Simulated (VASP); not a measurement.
Write the native input for VASP 6.6.1 that does the following.

```yaml
Task: single point
Functional: PBE
Potentials_or_basis: VASP PAW PBE potentials, release 64 (Ga_d, O)
Cutoff: 520 eV
k_mesh: 6 × 6 × 6
Occupations: fermi-dirac, width 0.02 eV
Spin: no spin polarisation
Dipole_correction: no
Further_INCAR_settings: ALGO = Normal; EDIFF = 1e-07; NBANDS = 55
```

The structure of Ga2O3 lies in POSCAR:

```
Ga2O3
1.0
    2.4424145492      1.4101286974      4.3910311394
   -2.4424145492      1.4101286974      4.3910311394
    0.0000000000     -2.8202573949      4.3910311394
Ga O
4 6
Direct
    0.8553745944      0.8553745944      0.8553745944
    0.3553745944      0.3553745944      0.3553745944
    0.1446254056      0.1446254056      0.1446254056
    0.6446254056      0.6446254056      0.6446254056
    0.4463011537      0.0536988463      0.7500000000
    0.0536988463      0.7500000000      0.4463011537
    0.5536988463      0.9463011537      0.2500000000
    0.2500000000      0.5536988463      0.9463011537
    0.9463011537      0.2500000000      0.5536988463
    0.7500000000      0.4463011537      0.0536988463
```

This cell differs from its parent crystal: strain -2.0%.

These files were run (other wordings do the same):

INCAR

```
SYSTEM = Ga2O3
PREC = Accurate
ENCUT = 520
EDIFF = 1E-7
ISMEAR = -1
SIGMA = 0.02
LREAL = .False.
LASPH = .True.
NELM = 60
ALGO = Normal
ISIF = 2
LWAVE = .False.
LCHARG = .False.
GGA = PE
NBANDS = 55
```

KPOINTS

```
Automatic mesh
0
Gamma
  6 6 6
  0 0 0
```

Potentials or basis: VASP PAW PBE potentials, release 64 (Ga_d, O).

Run with:

```bash
$ cat potpaw_PBE.64/Ga_d/POTCAR potpaw_PBE.64/O/POTCAR > POTCAR
$ mpirun -np 1 vasp_std > vasp.out
```

Results of the run:

```yaml
Pressure: 27.3 GPa
Largest_force: 0.103 eV/Å
Band_gap_on_the_k_mesh: 3.52 eV (least direct gap 3.81 eV)
```

Caveat: the cell differs from its parent crystal (strain -2.0%); the cell stands under pressure.

It took 5.2 min on 1 thread of Intel(R) Xeon(R) Platinum 8259CL CPU @ 2.50GHz (Skylake/Cascade Lake) (shared host), peak memory 0.3 GiB.
